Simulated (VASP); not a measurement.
Wanted: the native input for a VASP 6.6.1 run.

- Task: single point
- Functional: LDA
- Potentials or basis: VASP PAW LDA potentials, release 64 (Mn_pv, Se)
- Cutoff: 500 eV
- k mesh: 6 × 6 × 6
- Occupations: gaussian, width 0.05 eV
- Spin: collinear spin, ferromagnetic start
- Starting moments: [5.09, 0.48] μB
- Fixed moment: 5.5 μB
- Hubbard terms: Mn d U = 1.0 eV
- Dipole correction: no
- Further INCAR settings: ALGO = Normal; EDIFF = 1e-06; NBANDS = 20

The structure of MnSe lies in POSCAR:

```
MnSe
1.0
    3.3674493900      0.0000000000      0.0000000000
    0.0000000000      3.3674493900      0.0000000000
    0.0000000000      0.0000000000      3.3674493900
Mn Se
1 1
Direct
    0.0000000000      0.0000000000      0.0000000000
    0.5000000000      0.5000000000      0.5000000000
```

The input as run:

INCAR

```
ALGO = Normal
EDIFF = 1E-6
ENCUT = 500
GGA_COMPAT = False
ISIF = 2
ISMEAR = 0
ISPIN = 2
LASPH = True
LCHARG = True
LDAU = True
LDAUJ = 0 0
LDAUL = 2 -1
LDAUPRINT = 1
LDAUTYPE = 2
LDAUU = 1 0
LELF = True
LMAXMIX = 4
LORBIT = 11
LREAL = False
LVHAR = True
LWAVE = False
MAGMOM = 5.09 0.48
NBANDS = 20
NELM = 200
NUPDOWN = 5.5
PREC = Accurate
SIGMA = 0.05
```

KPOINTS

```
k-points
0
Gamma
  6 6 6
```

Potentials or basis: VASP PAW LDA potentials, release 64 (Mn_pv, Se).

Command:

```bash
$ cat potpaw_LDA.64/Mn_pv/POTCAR potpaw_LDA.64/Se/POTCAR > POTCAR
$ mpirun -np 1 vasp_std > vasp.out
```

Results of the run:

- Pressure: -1.1 GPa
- Net moment: 5.50 μB per cell
- Site moments: Mn +4.50; Se +0.37 μB
- Valence electrons inside the program's atomic spheres: Mn 11.27; Se 3.83

Caveat: the total moment is fixed, so each spin has its own Fermi level and the state may be an excited one; a cell with one magnetic atom can't hold antiferromagnetic order, which such compounds often take.

Run time: 26 s on 1 thread of Intel(R) Xeon(R) Processor (Emerald Rapids) (shared host), peak memory 0.16 GiB.
